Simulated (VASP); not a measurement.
Wanted: the native input for a VASP 6.6.1 run.

```yaml
Task: single point
Functional: PBE
Potentials_or_basis: VASP PAW PBE potentials, release 64 (Tc_pv)
Cutoff: 500 eV
k_mesh: 14 × 14 × 14
Occupations: fermi-dirac, width 0.05 eV
Spin: no spin polarisation
Dipole_correction: no
Further_INCAR_settings: ALGO = Normal; EDIFF = 1e-06; NBANDS = 12
```

The structure of Tc lies in POSCAR:

```
Tc
1.0
    0.0000000000      1.9598237398      1.9305000000
    1.9598237398      0.0000000000      1.9305000000
    1.9598237398      1.9598237398      0.0000000000
Tc
1
Direct
    0.0000000000      0.0000000000      0.0000000000
```

This cell differs from its parent crystal: z stretched by -1 % at fixed volume.

These files were run (other wordings do the same):

INCAR

```
SYSTEM = Tc
ALGO = Normal ; EDIFF = 1E-6
ENCUT = 500 ; GGA = PE
GGA_COMPAT = .False. ; ISIF = 2
ISMEAR = -1 ; LASPH = .True.
LCHARG = .False. ; LREAL = .False.
LWAVE = .False. ; NBANDS = 12
NELM = 120 ; PREC = Accurate
SIGMA = 0.05
```

KPOINTS

```
k-points
0
Gamma
  14 14 14
  0 0 0
```

Potentials or basis: VASP PAW PBE potentials, release 64 (Tc_pv).

Command:

```sh
$ cat potpaw_PBE.64/Tc_pv/POTCAR > POTCAR
$ mpirun -np 1 vasp_std > vasp.out
```

Results of the run:

```yaml
Pressure: -6.9 GPa
Band_gap_on_the_k_mesh: zero (an odd number of electrons rules out a gap without spin polarisation)
```

Caveat: the cell stands under tension.

Run time: 24 s on 1 thread of AMD EPYC 7R13 Processor (Zen 3), on a shared host, peak memory 0.12 GiB.
